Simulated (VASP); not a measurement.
Ti3Al4N4 (an interface model), 11 atoms in the cell. The cell holds layers of an interface, 11 atoms: a = 3.003 Å, b = 3.003 Å, c = 27.877 Å, α = 90.00°, β = 90.00°, γ = 120.00°. 

| Item | Value |
| --- | --- |
| Program | VASP 6.6.1 |
| Task | single point |
| Functional | PBE |
| Potentials or basis | VASP PAW PBE potentials, release 64 (N, Ti_sv, Al) |
| Cutoff | 520 eV |
| k mesh | 21 × 21 × 1 |
| Occupations | methfessel-paxton, width 0.1 eV |
| Spin | no spin polarisation |
| Dipole correction | yes |
| Further INCAR settings | ALGO = Normal; EDIFF = 1e-06; NBANDS = 45; NELMDL = -8 |

Potentials or basis: VASP PAW PBE potentials, release 64 (N, Ti_sv, Al).

Command:

```console
$ cat potpaw_PBE.64/N/POTCAR potpaw_PBE.64/Ti_sv/POTCAR potpaw_PBE.64/Al/POTCAR > POTCAR
$ mpirun -np 1 vasp_std > vasp.out
```

Hardware: 1 thread of Oxide Virtual Turin-like Processor, with other jobs on the host.

Question: How long does it take, and how much memory?

Answer: Run time: 53 min on 1 thread of Oxide Virtual Turin-like Processor (shared host), peak memory 0.57 GiB. Counts: scf iterations 46, k points 48.
